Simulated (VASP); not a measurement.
# MgNb2O5 (F-43m) in VASP: single point with PBE

Aim: the single point of MgNb2O5 with PBE.

All numbers are computed with VASP 6.6.1; they aren't measurements. Logs are shortened: lines on timing, memory, paths and dates and some standing lists are left out, and cuts for length are marked.

## (1) The cell of the first run

The structure is cubic, space group F-43m (No. 216). The conventional cell has a = 8.551 Å, b = 8.551 Å, c = 8.551 Å, α = 90.00°, β = 90.00°, γ = 90.00°. Within 4.7 Å of Mg (site symmetry -43m) lie 16 O at 3.55 to 3.70 Å and 10 Nb at 3.70 to 4.28 Å. Within 4.7 Å of Nb (site symmetry -43m) lie 18 O at 3.54 to 4.28 Å and 4 Mg at 3.70 Å and 4 Nb at 3.70 Å. Within 2.4 Å of Nb (site symmetry -43m) lie 4 O at 1.83 Å. O (site symmetry 3m) has 1 Nb at 1.83 Å and 1 O at 1.87 Å within 2.4 Å. Within 2.5 Å of O (site symmetry -43m) lie 4 O at 1.87 Å.

The cell was generated, and may not be a known phase.

## (2) Single point, PBE

INCAR reads:

```
SYSTEM = MgNb2O5
PREC = Accurate
ENCUT = 600
EDIFF = 1E-6
ISMEAR = 0
SIGMA = 0.15
LREAL = .FALSE.
LASPH = .TRUE.
NELM = 120
ALGO = Normal
ISIF = 2
LWAVE = .FALSE.
LCHARG = .FALSE.
GGA = PE
NBANDS = 39
GGA_COMPAT = .FALSE.
```

KPOINTS reads:

```
regular mesh
0
G
  3 3 3
  0 0 0
```

POSCAR reads:

```
MgNb2O5
1.0
    0.0000000000      4.2757288479      4.2757288479
    4.2757288479      0.0000000000      4.2757288479
    4.2757288479      4.2757288479      0.0000000000
Mg Nb O
1 2 5
Direct
    0.7500000000      0.7500000000      0.7500000000
    0.5000000000      0.5000000000      0.5000000000
    0.2500000000      0.2500000000      0.2500000000
    0.1261906432      0.1261906432      0.1261906432
    0.1261906432      0.1261906432      0.6214280704
    0.1261906432      0.6214280704      0.1261906432
    0.6214280704      0.1261906432      0.1261906432
    0.0000000000      0.0000000000      0.0000000000
```

Potentials or basis: VASP PAW PBE potentials, release 64 (Mg, Nb_sv, O).

Command:

```bash
$ cat potpaw_PBE.64/Mg/POTCAR potpaw_PBE.64/Nb_sv/POTCAR potpaw_PBE.64/O/POTCAR > POTCAR
$ mpirun -np 1 vasp_std > vasp.out
```

OUTCAR:

```text
SYSTEM = MgNb2O5
   PREC = Accurate
   ENCUT = 600
   EDIFF = 1E-6
   ISMEAR = 0
   LREAL = .FALSE.
   LASPH = .TRUE.
   NELM = 120
   ISIF = 2
   GGA = PE

 ion  position               nearest neighbor table
   1  0.750  0.750  0.750-
   2  0.500  0.500  0.500-
   3  0.250  0.250  0.250-   5 1.83   6 1.83   7 1.83   4 1.83
   4  0.126  0.126  0.126-   3 1.83   8 1.87
   5  0.126  0.126  0.621-   3 1.83   8 1.87
   6  0.126  0.621  0.126-   3 1.83   8 1.87
   7  0.621  0.126  0.126-   3 1.83   8 1.87
   8  0.000  0.000  0.000-   4 1.87   5 1.87   6 1.87   7 1.87

  LATTYP: Found a face centered cubic cell.
 ALAT       =     8.5514576958

  Lattice vectors:

 A1 = (   0.0000000000,   4.2757288479,   4.2757288479)
 A2 = (   4.2757288479,   0.0000000000,   4.2757288479)
 A3 = (   4.2757288479,   4.2757288479,   0.0000000000)

Analysis of symmetry for initial positions (statically):
=====================================================================
 Subroutine PRICEL returns:
 Original cell was already a primitive cell.

 Routine SETGRP: Setting up the symmetry group for a
 face centered cubic supercell.

 Subroutine GETGRP returns: Found 24 space group operations
 (whereof 24 operations were pure point group operations)
 out of a pool of 48 trial point group operations.

The static configuration has the point symmetry T_d .

Analysis of symmetry for dynamics (positions and initial velocities):
=====================================================================
 Subroutine PRICEL returns:
 Original cell was already a primitive cell.

 Routine SETGRP: Setting up the symmetry group for a
 face centered cubic supercell.

 Subroutine GETGRP returns: Found 24 space group operations
 (whereof 24 operations were pure point group operations)
 out of a pool of 48 trial point group operations.

The dynamic configuration has the point symmetry T_d .

 Subroutine INISYM returns: Found 24 space group operations
 (whereof 24 operations are pure point group operations),
 and found     1 'primitive' translations

----------------------------------------------------------------------------------------

                                     Primitive cell

  volume of cell :     156.3365

  direct lattice vectors                    reciprocal lattice vectors
     0.000000000  4.275728848  4.275728848    -0.116939127  0.116939127  0.116939127
     4.275728848  0.000000000  4.275728848     0.116939127 -0.116939127  0.116939127
     4.275728848  4.275728848  0.000000000     0.116939127  0.116939127 -0.116939127

  length of vectors
     6.046793726  6.046793726  6.046793726     0.202544510  0.202544510  0.202544510

  position of ions in fractional coordinates (direct lattice)
     0.750000000  0.750000000  0.750000000
     0.500000000  0.500000000  0.500000000
     0.250000000  0.250000000  0.250000000
     0.126190643  0.126190643  0.126190643
     0.126190643  0.126190643  0.621428070
     0.126190643  0.621428070  0.126190643
     0.621428070  0.126190643  0.126190643
     0.000000000  0.000000000  0.000000000

  ion indices of the primitive-cell ions
   primitive index   ion index
                 1           1
                 2           2
                 3           3
                 4           4
                 5           5
                 6           6
                 7           7
                 8           8

----------------------------------------------------------------------------------------

 KPOINTS: regular mesh

Automatic generation of k-mesh.
 Grid dimensions read from file:
 generate k-points for:    3    3    3

 Generating k-lattice:

  Cartesian coordinates                     Fractional coordinates (reciprocal lattice)
    -0.038979709  0.038979709  0.038979709     0.333333333  0.000000000  0.000000000
     0.038979709 -0.038979709  0.038979709     0.000000000  0.333333333  0.000000000
     0.038979709  0.038979709 -0.038979709     0.000000000  0.000000000  0.333333333

  Length of vectors
     0.067514837  0.067514837  0.067514837

  Shift w.r.t. Gamma in fractional coordinates (k-lattice)
     0.000000000  0.000000000  0.000000000

 Subroutine IBZKPT returns following result:
 ===========================================

 Found      4 irreducible k-points:

 Following reciprocal coordinates:
            Coordinates               Weight
  0.000000  0.000000  0.000000      1.000000
  0.333333  0.000000  0.000000      8.000000
  0.333333  0.333333  0.000000      6.000000
 -0.333333  0.333333  0.000000     12.000000
   k-points           NKPTS =      4   k-points in BZ     NKDIM =      4   number of bands    NBANDS=     39
   number of dos      NEDOS =    301   number of ions     NIONS =      8
   total plane-waves  NPLWV = 110592
   dimension x,y,z NGX =    48 NGY =   48 NGZ =   48
   dimension x,y,z NGXF=    96 NGYF=   96 NGZF=   96
   ions per type =               1   2   5
   NGX,Y,Z   is equivalent  to a cutoff of  13.20, 13.20, 13.20 a.u.
   NGXF,Y,Z  is equivalent  to a cutoff of  26.39, 26.39, 26.39 a.u.
 SYSTEM =  MgNb2O5
   PREC   = accura    normal or accurate (medium, high low for compatibility)
   ISTART =      0    job   : 0-new  1-cont  2-samecut
   ICHARG =      2    charge: 1-file 2-atom 10-const
   ISPIN  =      1    spin polarized calculation?
   LNONCOLLINEAR =      F non collinear calculations
   LSORBIT =      F    spin-orbit coupling
   LASPH  =      T    aspherical Exc in radial PAW
   ENCUT  =  600.0 eV  44.10 Ry    6.64 a.u.  12.08 12.08 12.08*2*pi/ulx,y,z
   NELM   =    120;   NELMIN=  2; NELMDL= -5     # of ELM steps
   EDIFF  = 0.1E-05   stopping-criterion for ELM
   LREAL  =      F    real-space projection
   EDIFFG = 0.1E-04   stopping-criterion for IOM
   NSW    =      0    number of steps for IOM
   IBRION =     -1    ionic relax: 0-MD 1-quasi-New 2-CG
   NFREE  =      0    steps in history (QN), initial steepest desc. (CG)
   ISIF   =      2    stress and relaxation
   ISYM   =      2    0-nonsym 1-usesym 2-fastsym
   POTIM  = 0.5000    time-step for ionic-motion
   TEBEG  =    0.0;   TEEND  =   0.0 temperature during run
   PSTRESS=    0.0 pullay stress
   NELECT =      58.0000    total number of electrons
   NUPDOWN=      -1.0000    fix difference up-down
   EMIN   =  10.00;   EMAX   =-10.00  energy-range for DOS
   EFERMI =   0.00;   METHOD = LEGACY
   ISMEAR =     0;   SIGMA  =   0.15  broadening in eV -4-tet -1-fermi 0-gaus
   EFERMI_NEDOS =   21; number of points for ismear=-14 and -15
   IALGO  =     38    algorithm
   IMIX   =      4    mixing-type and parameters
     AMIX     =   0.40;   BMIX     =  1.00
     AMIX_MAG =   1.60;   BMIX_MAG =  1.00
  volume/ion in A,a.u.               =      19.54       131.88
  Fermi-wavevector in a.u.,A,eV,Ry     =   1.176334  2.222949 18.827223  1.383762
  Thomas-Fermi vector in A             =   2.312700
   LORBIT       =      0    0 simple, 1 ext, 2 COOP (PROOUT), +10 PAW based schemes
   GGA     = PE    functional components
   LHFCALC =     F    Hartree Fock is set to
   AEXX    =    0.0000 exact exchange contribution
   IVDW    =     0    specifies the selected vdW correction
   LEPSILON=     F    determine dielectric tensor
   LRPA    =     F    only Hartree local field effects (RPA)
 non-spin polarized calculation
 Gauss-broadening in eV      SIGMA  =   0.15
  energy-cutoff  :      600.00
  volume of cell :      156.34
 maximum number of plane-waves:      5237
   NGX = 25   NGY = 25   NGZ = 25

 number of electron      58.0000001 magnetization

 Free energy of the ion-electron system (eV)
  ---------------------------------------------------
  ext. energy  EPLUGINS =         0.00000000
  ---------------------------------------------------
  free energy    TOTEN  =       -43.84701135 eV

  energy without entropy =      -43.68049914  energy(sigma->0) =      -43.76375524

 E-fermi :   2.5119     XC(G=0):  -8.7525

 val. band max:        2.4567966003   @ k =   0.3333   0.0000   0.0000
 cond. band min:       2.5376402318   @ k =  -0.3333   0.3333   0.0000
 fundamental gap:      0.0808436316
 Fermi energy:         2.5118727937

 k-point     1 :       0.0000    0.0000    0.0000
  band No.  band energies     occupation
      1     -53.3010      2.00000
      2     -52.6081      2.00000
      3     -29.3360      2.00000
      4     -29.3360      2.00000
      5     -29.3360      2.00000
      6     -29.0820      2.00000
[... 31 lines left out ...]
     38       5.6992      0.00000
     39       6.2020      0.00000

 k-point     2 :       0.3333    0.0000    0.0000
  band No.  band energies     occupation
      1     -53.3010      2.00000
      2     -52.6081      2.00000
      3     -29.3365      2.00000
      4     -29.3365      2.00000
      5     -29.3361      2.00000
      6     -29.0827      2.00000
[... 31 lines left out ...]
     38       6.3582      0.00000
     39       6.3582      0.00000

 k-point     3 :       0.3333    0.3333    0.0000
  band No.  band energies     occupation
      1     -53.3010      2.00000
      2     -52.6081      2.00000
      3     -29.3370      2.00000
      4     -29.3370      2.00000
      5     -29.3354      2.00000
      6     -29.0836      2.00000
[... 31 lines left out ...]
     38       6.3716      0.00000
     39       6.4281      0.00000

 k-point     4 :      -0.3333    0.3333    0.0000
  band No.  band energies     occupation
      1     -53.3010      2.00000
      2     -52.6081      2.00000
      3     -29.3375      2.00000
      4     -29.3370      2.00000
      5     -29.3353      2.00000
      6     -29.0832      2.00000
[... 31 lines left out ...]
     38       6.4209      0.00000
     39       6.5020      0.00000

------------------------ aborting loop because EDIFF is reached ----------------------------------------

  FORCE on cell =-STRESS in cart. coord.  units (eV):
  Direction    XX          YY          ZZ          XY          YZ          ZX
  --------------------------------------------------------------------------------------
  -------------------------------------------------------------------------------------
  Total       -0.2180397     -0.2180397     -0.2180397      0.0000000     -0.0000000      0.0000000
  in kB       -2.2345276     -2.2345276     -2.2345276      0.0000000     -0.0000000      0.0000000
  external PRESSURE =      -2.2345276 kB  Pullay stress =       0.0000000 kB

 VOLUME and BASIS-vectors are now :
 -----------------------------------------------------------------------------
  energy-cutoff  :      600.00
  volume of cell :      156.34
      direct lattice vectors                 reciprocal lattice vectors
     0.000000000  4.275728848  4.275728848    -0.116939127  0.116939127  0.116939127
     4.275728848  0.000000000  4.275728848     0.116939127 -0.116939127  0.116939127
     4.275728848  4.275728848  0.000000000     0.116939127  0.116939127 -0.116939127

 POSITION                                       TOTAL-FORCE (eV/Angst)
 -----------------------------------------------------------------------------------
      6.41359      6.41359      6.41359         0.000000      0.000000      0.000000
      4.27573      4.27573      4.27573         0.000000      0.000000      0.000000
      2.13786      2.13786      2.13786         0.000000      0.000000      0.000000
      1.07911      1.07911      1.07911        -0.024222     -0.024222     -0.024222
      3.19661      3.19661      1.07911         0.024222      0.024222     -0.024222
      3.19661      1.07911      3.19661         0.024222     -0.024222      0.024222
      1.07911      3.19661      3.19661        -0.024222      0.024222      0.024222
      0.00000      0.00000      0.00000         0.000000      0.000000      0.000000
 -----------------------------------------------------------------------------------
    total drift:                                0.000001      0.000001      0.000001

  FREE ENERGIE OF THE ION-ELECTRON SYSTEM (eV)
  ---------------------------------------------------
  free  energy   TOTEN  =       -43.8470113502 eV

  energy  without entropy=      -43.6804991394  energy(sigma->0) =      -43.76375524
```

It took 73 s on 1 thread of Intel Xeon 8481C, shared host; peak memory 0.33 GiB.

Results:

| Quantity | Value |
| --- | --- |
| Free energy | -43.8470 eV |
| Pressure | -0.2 GPa |
| Largest force | 0.042 eV/Å |
| Band gap on the k mesh | 0.08 eV (least direct gap 0.12 eV) |

Forces on the atoms (eV/Å):
```
Mg   0.000  0.000  0.000
Nb   0.000  0.000  0.000
Nb   0.000  0.000  0.000
O   -0.024 -0.024 -0.024
O    0.024  0.024 -0.024
O    0.024 -0.024  0.024
O   -0.024  0.024  0.024
O    0.000  0.000  0.000
```

Levels at points of the mesh, in eV from the valence-band top:
```csv
k point,band 27,band 28,band 29,band 30,band 31,band 32
"(0.00, 0.00, 0.00)",-0.08,-0.08,-0.08,0.49,0.49,0.49
```

Caveat: the k points lie up to 0.42 Å⁻¹ apart; an odd mesh through Γ misses points on the zone boundary, where band edges can lie.
